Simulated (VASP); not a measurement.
Wanted: the native input for a VASP 6.6.1 run.

```yaml
Task: single point
Functional: PBE
Dispersion: D3(BJ)
Potentials_or_basis: VASP PAW PBE potentials, release 64 (W_sv, Se)
Cutoff: 400 eV
k_mesh: 9 × 9 × 1
Occupations: gaussian, width 0.02 eV
Spin: no spin polarisation
Dipole_correction: yes
Further_INCAR_settings: ALGO = Normal; EDIFF = 1e-06; NBANDS = 20; NELMDL = -8
```

The structure of WSe2 lies in POSCAR:

```
WSe2
1.0
    3.3300000000      0.0000000000      0.0000000000
   -1.6650000000      2.8838645946      0.0000000000
    0.0000000000      0.0000000000     32.0000000000
W Se
1 2
Direct
    0.0000000000      0.0000000000      0.5000000000
    0.3333333333      0.6666666667      0.5499062500
    0.3333333333      0.6666666667      0.4500937500
```

The input as run:

INCAR

```
PREC = Accurate
ENCUT = 400
EDIFF = 1E-6
ISMEAR = 0
SIGMA = 0.02
LREAL = False
LASPH = True
NELM = 120
ALGO = Normal
ISIF = 2
LWAVE = False
LCHARG = True
LDIPOL = True
IDIPOL = 3
DIPOL = 0.5 0.5 0.500
GGA = PE
IVDW = 12
LELF = True
LVHAR = True
LVACPOTAV = True
NBANDS = 20
GGA_COMPAT = False
NELMDL = -8
```

KPOINTS

```
regular mesh
0
Gamma
  9 9 1
```

Potentials or basis: VASP PAW PBE potentials, release 64 (W_sv, Se).

Run with:

```sh
$ cat potpaw_PBE.64/W_sv/POTCAR potpaw_PBE.64/Se/POTCAR > POTCAR
$ mpirun -np 1 vasp_std > vasp.out
```

Results of the run:

```
Largest force                          : 1.405 eV/Å
Band gap on the k mesh                 : 1.32 eV (least direct gap 1.35 eV)
Dispersion energy per atom             : -0.334 eV
Ionisation potential of the upper face : 5.25 eV
```

Caveat: spin-orbit coupling is left out, which moves the levels of the heavy elements.

It took 92 s on 1 thread of Intel Xeon 8481C (shared host), peak memory 0.36 GiB.
